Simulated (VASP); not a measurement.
HgPd, 2 atoms in the cell. The structure is tetragonal, space group P4/mmm (No. 123). The conventional cell has a = 3.040 Å, b = 3.040 Å, c = 3.704 Å, α = 90.00°, β = 90.00°, γ = 90.00°. Hg (site symmetry 4/mmm) has 8 Pd at 2.84 Å and 6 Hg at 3.04 to 3.70 Å within 3.8 Å. Within 3.8 Å of Pd (site symmetry 4/mmm) lie 8 Hg at 2.84 Å and 6 Pd at 3.04 to 3.70 Å. 

| Item | Value |
| --- | --- |
| Program | VASP 6.6.1 |
| Task | electric field gradients |
| Functional | PBEsol |
| Potentials or basis | VASP PAW PBE potentials, release 64 (Hg, Pd) |
| Cutoff | 520 eV |
| k mesh | 11 × 11 × 9 |
| Occupations | fermi-dirac, width 0.05 eV |
| Spin | no spin polarisation |
| Dipole correction | no |
| Further INCAR settings | ALGO = Normal; EDIFF = 1e-08; NBANDS = 18 |

Potentials or basis: VASP PAW PBE potentials, release 64 (Hg, Pd).

Run with:

```console
$ cat potpaw_PBE.64/Hg/POTCAR potpaw_PBE.64/Pd/POTCAR > POTCAR
$ mpirun -np 1 vasp_std > vasp.out
```

Hardware: 1 thread of AMD EPYC 9R45 96-Core Processor (Zen 5), on a shared host.

Estimate the wall time of this run.

Run time: 25 s on 1 thread of AMD EPYC 9R45 96-Core Processor (Zen 5), with other jobs on the host, peak memory 0.16 GiB. Counts: scf iterations 14, k points 105.
